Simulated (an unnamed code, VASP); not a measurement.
# One calculation of Cs2Zn, two programs

```
CELL_PARAMETERS angstrom
5.77728 0.00000 0.00000
-2.88864 5.00327 0.00000
0.00000 0.00000 3.67256
ATOMIC_POSITIONS crystal
Cs 0.33333 0.66667 0.50000
Cs 0.66667 0.33333 0.50000
Zn 0.00000 0.00000 0.00000
```

Alike in both runs: task relaxation of cell and atoms; functional PBE; k mesh 3 × 3 × 6; occupations gaussian, width 0.1 eV; no spin polarisation.

|  | VASP | unnamed code |
| --- | --- | --- |
| version | VASP 6.6.1 | unnamed code |
| potentials or method | VASP PAW PBE potentials, release 64 (Cs_sv, Zn), cutoff 600 eV | scalar-relativistic, plane waves, PAW |
| valence electrons in the cell | 30 | 30 |

The unnamed code gave:

| Quantity | Value |
| --- | --- |
| gap on the k mesh at the Fermi level, each at its own relaxed structure (eV) | none |
| relaxed volume (Å³/atom) | 66.75 |
| relaxed cell length with the largest relative difference (Å) | 4.694 |

Question: Estimate VASP's values.

Answer: gap on the k mesh at the Fermi level, each at its own relaxed structure (eV): none; relaxed volume (Å³/atom): 65.35; relaxed cell length with the largest relative difference (Å): 4.660.

A gap of «none» marks a metal or a gap that the smearing closes.

The k mesh is coarse, so the values compare programs but aren't converged. Neither program's run includes spin-orbit coupling. Noted on VASP's run: the volume moved by over 15 %.

How long it took:

|  | VASP | unnamed code |
| --- | --- | --- |
| wall time | not given | 22 s |
| run on | 1 core | 1 thread |
| processor | Intel Xeon 6975P-C (Granite Rapids) | Arm Neoverse V2 |
| launch command | `mpirun -np 1 vasp_std > vasp.out` | `dft run input.yaml --threads 1 --pin off --max-ram 2560MiB --backend cpu --events-out ev --progress --plain --runs-dir out` |

Each run was timed once on a host shared with other jobs, which can slow it. The unnamed code's time covers its whole relaxation, of 10 steps. The unnamed code was a development build. These times show the scale of the cost.
